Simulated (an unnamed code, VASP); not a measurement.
## NiO2: VASP beside the unnamed code

File INCAR:

```
SYSTEM = NiO2
  PREC = Accurate
  ENCUT = 520
  EDIFF = 1E-7
  ISMEAR = -1
  SIGMA = 0.05
  LREAL = .FALSE.
  LASPH = .TRUE.
  NELM = 150
  ALGO = Normal
  ISIF = 2
  LWAVE = .FALSE.
  LCHARG = .FALSE.
  ISPIN = 2
  MAGMOM = 1 0 0
  LORBIT = 11
  LMAXMIX = 4
  GGA = PS
  NBANDS = 22
```

The input KPOINTS:

```
regular mesh
0
G
  11 11 11
  0 0 0
```

Contents of POSCAR:

```
NiO2
1.0
    1.3927183529      0.8040863159      6.9274859982
   -1.3927183529      0.8040863159      6.9274859982
    0.0000000000     -1.6081726319      6.9274859982
Ni O
1 2
Direct
    0.0000000000      0.0000000000      0.0000000000
    0.3787890000      0.3787890000      0.3787890000
    0.6212110000      0.6212110000      0.6212110000
```

The input input.yaml:

```yaml
crystal:
  lattice:
    - [1.3927183529, 0.8040863159, 6.9274859982]
    - [-1.3927183529, 0.8040863159, 6.9274859982]
    - [0.0, -1.6081726319, 6.9274859982]
  atoms:
    - { symbol: Ni, position: [0.0, 0.0, 0.0], spin: 1.0 }
    - { symbol: O, position: [0.378789, 0.378789, 0.378789] }
    - { symbol: O, position: [0.621211, 0.621211, 0.621211] }
hamiltonian:
  xc: pbesol
  pseudopotentials: { kind: paw }
magnetization:
  spin_polarized: true
kpoints:
  mp_grid: { grid: [11, 11, 11] }
scf:
  occupations: { method: fermi_dirac, width: 0.05 }
output:
  forces: true
  stress: true
  eigenvalues: true
  write_density: true
  write_potential: true
  elf: true
  volumetric_format: npy
```

Alike in both runs: task single point; functional PBEsol; k mesh 11 × 11 × 11; occupations fermi-dirac, width 0.05 eV; collinear spin.

```csv
,VASP,unnamed code
version,VASP 6.6.1,unnamed code
potentials or method,"VASP PAW PBE potentials, release 64 (Ni, O)",unnamed-code PAW
plane-wave cutoff (eV),520,420
valence electrons in the cell,22,30
```

VASP gave:

| Quantity | Value |
| --- | --- |
| gap on the k mesh at the Fermi level (eV) | 1.27 |
| least direct gap on the mesh (eV) | 1.54 |
| pressure (GPa) | -0.9 |
| traceless stress, the component that is largest in VASP (GPa) | -0.40 |
| rms of the force components (eV/Å) | 0.078 |
| net moment per atom (μB) | 0.00 |

**Question.** What did the unnamed code give for the same quantities?

**Answer.** gap on the k mesh at the Fermi level (eV): 1.29; least direct gap on the mesh (eV): 1.56; pressure (GPa): -1.3; traceless stress, the component that is largest in VASP (GPa): -0.20; rms of the force components (eV/Å): 0.109; net moment per atom (μB): 0.00.

VASP's potentials were made for PBE, not for PBEsol. Atom by atom the forces differ by 0.031 eV/Å (rms over components). The functional is the same, so the differences come from potentials, cutoffs and numerics. VASP's potentials hold 22 valence electrons a cell and the unnamed code's 30, so a difference there can come from the potentials and not from the codes.

Noted on the unnamed code's run: odd divisions of the mesh miss points on the zone boundary, where band edges often lie, so the gap on the mesh can be too wide.

How long it took:

|  | VASP | unnamed code |
| --- | --- | --- |
| wall time | not given | 24 s |
| run on | 1 core | 1 thread |
| processor | virtual AMD Turin | Intel Xeon at 2.3 GHz |
| launch command | `mpirun -np 1 vasp_std > vasp.out` | `dft run input.yaml --threads 1 --pin off --max-ram 3584MiB --backend cpu --events-out ev --progress --plain --runs-dir out` |

Each time is that of a single run on a shared host, so it is rough. A time includes anything else that the run computed. The unnamed code was a development build.
